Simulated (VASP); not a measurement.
# CsI (Pm-3m) in VASP: a series of runs

The runs below take CsI through single point, with PBE+D3(BJ), BLYP, PBEsol.

Program: VASP 6.6.1. These are calculated values, not measurements. Logs are shortened: lines on timing, memory, paths and dates and some standing lists are left out, and cuts for length are marked.

## Step 1: The cell of the first run

Symmetry: Pm-3m, No. 221, cubic system. Conventional cell: a = 4.536 Å, b = 4.536 Å, c = 4.536 Å, α = 90.00°, β = 90.00°, γ = 90.00°. Cs (site symmetry m-3m) has 8 I at 3.93 Å and 6 Cs at 4.54 Å within 5.2 Å. I (site symmetry m-3m) has 8 Cs at 3.93 Å and 6 I at 4.54 Å within 5.2 Å.

## Step 2: Single point, PBE+D3(BJ)

The input, INCAR:

```
SYSTEM = CsI
PREC = Accurate
ENCUT = 500
EDIFF = 1E-6
ISMEAR = -1
SIGMA = 0.05
LREAL = .FALSE.
LASPH = .TRUE.
NELM = 120
ALGO = Normal
ISIF = 2
LWAVE = .FALSE.
LCHARG = .FALSE.
GGA = PE
IVDW = 12
NBANDS = 15
GGA_COMPAT = .FALSE.
```

The input, KPOINTS:

```
Automatic mesh
0
G
  6 6 6
  0 0 0
```

The input, POSCAR:

```
CsI
1.0
    4.5360500832      0.0000000000      0.0000000000
    0.0000000000      4.5360500832      0.0000000000
    0.0000000000      0.0000000000      4.5360500832
Cs I
1 1
Direct
    0.0000000000      0.0000000000      0.0000000000
    0.5000000000      0.5000000000      0.5000000000
```

Potentials or basis: VASP PAW PBE potentials, release 64 (Cs_sv, I).

Run with:

```sh
cat potpaw_PBE.64/Cs_sv/POTCAR potpaw_PBE.64/I/POTCAR > POTCAR
mpirun -np 1 vasp_std > vasp.out
```

OUTCAR:

```text
SYSTEM = CsI
   PREC = Accurate
   ENCUT = 500
   EDIFF = 1E-6
   ISMEAR = -1
   LREAL = .FALSE.
   LASPH = .TRUE.
   NELM = 120
   ISIF = 2
   GGA = PE
   IVDW = 12
 IVDW          = 12

 ion  position               nearest neighbor table
   1  0.000  0.000  0.000-
   2  0.500  0.500  0.500-

  LATTYP: Found a simple cubic cell.
 ALAT       =     4.5360500832

  Lattice vectors:

 A1 = (   4.5360500832,   0.0000000000,   0.0000000000)
 A2 = (   0.0000000000,   4.5360500832,   0.0000000000)
 A3 = (   0.0000000000,   0.0000000000,   4.5360500832)

Analysis of symmetry for initial positions (statically):
=====================================================================
 Subroutine PRICEL returns:
 Original cell was already a primitive cell.

 Routine SETGRP: Setting up the symmetry group for a
 simple cubic supercell.

 Subroutine GETGRP returns: Found 48 space group operations
 (whereof 48 operations were pure point group operations)
 out of a pool of 48 trial point group operations.

The static configuration has the point symmetry O_h .

Analysis of symmetry for dynamics (positions and initial velocities):
=====================================================================
 Subroutine PRICEL returns:
 Original cell was already a primitive cell.

 Routine SETGRP: Setting up the symmetry group for a
 simple cubic supercell.

 Subroutine GETGRP returns: Found 48 space group operations
 (whereof 48 operations were pure point group operations)
 out of a pool of 48 trial point group operations.

The dynamic configuration has the point symmetry O_h .

 Subroutine INISYM returns: Found 48 space group operations
 (whereof 48 operations are pure point group operations),
 and found     1 'primitive' translations

----------------------------------------------------------------------------------------

                                     Primitive cell

  volume of cell :      93.3326

  direct lattice vectors                    reciprocal lattice vectors
     4.536050083  0.000000000  0.000000000     0.220456120  0.000000000  0.000000000
     0.000000000  4.536050083  0.000000000     0.000000000  0.220456120  0.000000000
     0.000000000  0.000000000  4.536050083     0.000000000  0.000000000  0.220456120

  length of vectors
     4.536050083  4.536050083  4.536050083     0.220456120  0.220456120  0.220456120
[... 82 lines left out ...]
   ISIF   =      2    stress and relaxation
   ISYM   =      2    0-nonsym 1-usesym 2-fastsym
   POTIM  = 0.5000    time-step for ionic-motion
   TEBEG  =    0.0;   TEEND  =   0.0 temperature during run
   PSTRESS=    0.0 pullay stress
   NELECT =      16.0000    total number of electrons
   NUPDOWN=      -1.0000    fix difference up-down
   EMIN   =  10.00;   EMAX   =-10.00  energy-range for DOS
   EFERMI =   0.00;   METHOD = LEGACY
   ISMEAR =    -1;   SIGMA  =   0.05  broadening in eV -4-tet -1-fermi 0-gaus
   EFERMI_NEDOS =   21; number of points for ismear=-14 and -15
   IALGO  =     38    algorithm
   IMIX   =      4    mixing-type and parameters
     AMIX     =   0.40;   BMIX     =  1.00
     AMIX_MAG =   1.60;   BMIX_MAG =  1.00
  volume/ion in A,a.u.               =      46.67       314.92
  Fermi-wavevector in a.u.,A,eV,Ry     =   0.909432  1.718578 11.252928  0.827067
  Thomas-Fermi vector in A             =   2.033476
   LORBIT       =      0    0 simple, 1 ext, 2 COOP (PROOUT), +10 PAW based schemes
   GGA     = PE    functional components
   LHFCALC =     F    Hartree Fock is set to
   AEXX    =    0.0000 exact exchange contribution
   IVDW    =    12    specifies the selected vdW correction
   LEPSILON=     F    determine dielectric tensor
   LRPA    =     F    only Hartree local field effects (RPA)
 non-spin polarized calculation
  energy-cutoff  :      500.00
  volume of cell :       93.33
 maximum number of plane-waves:      2401
 NGX is ok and might be reduce to    36
   NGX = 17   NGY = 17   NGZ = 17

 number of electron      16.0000002 magnetization

 Free energy of the ion-electron system (eV)
  ---------------------------------------------------
  ext. energy  EPLUGINS =         0.00000000
  ---------------------------------------------------
  free energy    TOTEN  =        -5.41608511 eV

  energy without entropy =       -5.41608511  energy(sigma->0) =       -5.41608511

 E-fermi :   2.0060     XC(G=0):  -7.8554

 val. band max:        0.9351116814   @ k =   0.5000   0.5000   0.0000
 cond. band min:       4.8787526788   @ k =   0.0000   0.0000   0.0000
 fundamental gap:      3.9436409973
 Fermi energy:         2.0059875940

 k-point     1 :       0.0000    0.0000    0.0000
  band No.  band energies     occupation
      1     -19.4310      2.00000
      2      -9.7544      2.00000
      3      -6.1288      2.00000
      4      -6.1288      2.00000
      5      -6.1288      2.00000
      6       0.8498      2.00000
      7       0.8498      2.00000
      8       0.8498      2.00000
      9       4.8788      0.00000
     10       5.0842      0.00000
     11       5.0842      0.00000
     12       8.7392      0.00000
     13       8.7392      0.00000
     14       8.7392      0.00000
[... 329 lines left out ...]
      2      -9.4641      2.00000
      3      -6.3943      2.00000
      4      -6.3943      2.00000
      5      -6.3943      2.00000
      6      -0.4245      2.00000
      7      -0.4245      2.00000
      8      -0.4245      2.00000
      9       8.1754      0.00000
     10       8.1754      0.00000
     11       8.1754      0.00000
     12       8.8903      0.00000
     13       8.8903      0.00000
     14       8.8903      0.00000
     15      10.8321      0.00000

------------------------ aborting loop because EDIFF is reached ----------------------------------------

 Edisp (eV)   -0.48987

 E8    (eV) :    -0.2549

  FORCE on cell =-STRESS in cart. coord.  units (eV):
  Direction    XX          YY          ZZ          XY          YZ          ZX
  --------------------------------------------------------------------------------------
  -------------------------------------------------------------------------------------
  Total       0.14875     0.14875     0.14875     0.00000     0.00000     0.00000
  in kB       2.55350     2.55350     2.55350     0.00000     0.00000     0.00000
  external pressure =        2.55 kB  Pullay stress =        0.00 kB

 VOLUME and BASIS-vectors are now :
 -----------------------------------------------------------------------------
  energy-cutoff  :      500.00
  volume of cell :       93.33
      direct lattice vectors                 reciprocal lattice vectors
     4.536050083  0.000000000  0.000000000     0.220456120  0.000000000  0.000000000
     0.000000000  4.536050083  0.000000000     0.000000000  0.220456120  0.000000000
     0.000000000  0.000000000  4.536050083     0.000000000  0.000000000  0.220456120

 POSITION                                       TOTAL-FORCE (eV/Angst)
 -----------------------------------------------------------------------------------
      0.00000      0.00000      0.00000         0.000000      0.000000      0.000000
      2.26803      2.26803      2.26803         0.000000      0.000000      0.000000
 -----------------------------------------------------------------------------------
    total drift:                               -0.000000      0.000000      0.000000

  FREE ENERGIE OF THE ION-ELECTRON SYSTEM (eV)
  ---------------------------------------------------
  free  energy   TOTEN  =        -5.9059590091 eV

  energy  without entropy=       -5.9059590090  energy(sigma->0) =       -5.90595901
```

Run time: 25 s. Hardware: 1 thread of Intel Xeon 8259CL, shared host; peak memory 0.22 GiB.

What came out:

| Item | Value |
| --- | --- |
| Free energy | -5.9060 eV |
| Pressure | 0.3 GPa |
| Band gap on the k mesh | 3.94 eV (least direct gap 4.03 eV) |
| Dispersion energy per atom | -0.245 eV |

Levels at points of the mesh, in eV from the valence-band top:
```
           k point  band 6  band 7  band 8  band 9  band 10  band 11
(0.00, 0.00, 0.00)   -0.09   -0.09   -0.09    3.94     4.15     4.15
(0.50, 0.00, 0.00)   -1.61   -0.26   -0.26    5.19     6.57     6.80
(0.50, 0.50, 0.00)   -0.87   -0.87    0.00    4.24     4.93     6.10
(0.50, 0.50, 0.50)   -1.36   -1.36   -1.36    7.24     7.24     7.24
```

Caveat: spin-orbit coupling is left out, which moves the levels of the heavy elements.

[end of part 1 of 2]
